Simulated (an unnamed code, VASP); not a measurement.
**I in VASP and in the unnamed code**

```
CELL_PARAMETERS angstrom
0.00000 2.36560 3.90984
2.19225 0.00000 3.90984
2.19225 2.36560 0.00000
ATOMIC_POSITIONS crystal
I 0.00000 0.00000 0.00000
```

Alike in both runs: task single point; functional PBE; k mesh 6 × 6 × 6; occupations fermi-dirac, width 0.02 eV; no spin polarisation.

|  | VASP | unnamed code |
| --- | --- | --- |
| version | VASP 6.6.1 | unnamed code |
| potentials or method | VASP PAW PBE potentials, release 64 (I), cutoff 520 eV | all-electron LAPW, scalar-relativistic |

The unnamed code gave:

| Property | Result |
| --- | --- |
| gap on the k mesh at the Fermi level (eV) | none |
| pressure (GPa) | 0.6 |
| traceless stress, the component that is largest in VASP (GPa) | -0.27 |

What did VASP give for the same quantities?

gap on the k mesh at the Fermi level (eV): none; pressure (GPa): 0.6; traceless stress, the component that is largest in VASP (GPa): -0.30.

A gap of «none» marks a metal or a gap that the smearing closes. The unnamed code ran all-electron here, and VASP with PAW potentials.

Neither program's run includes spin-orbit coupling. Noted on the unnamed code's run: the k mesh is thin for a metal, which can move the energy by tens of meV per atom.

Run times:

|  | VASP | unnamed code |
| --- | --- | --- |
| wall time | not given | 2.1 s |
| run on | 1 core | 1 thread |
| processor | Intel Xeon 6975P-C (Granite Rapids) | Intel Xeon Platinum 8488C (Sapphire Rapids) |
| launch command | `mpirun -np 1 vasp_std > vasp.out` | `dft run input.yaml --threads 1 --pin off --max-ram 3072MiB --backend cpu --events-out ev --progress --plain --runs-dir out` |

Each run was timed once on a shared host, so it is rough. A run may also have computed things that aren't shown. The unnamed code was a development build. These times show the scale of the cost.
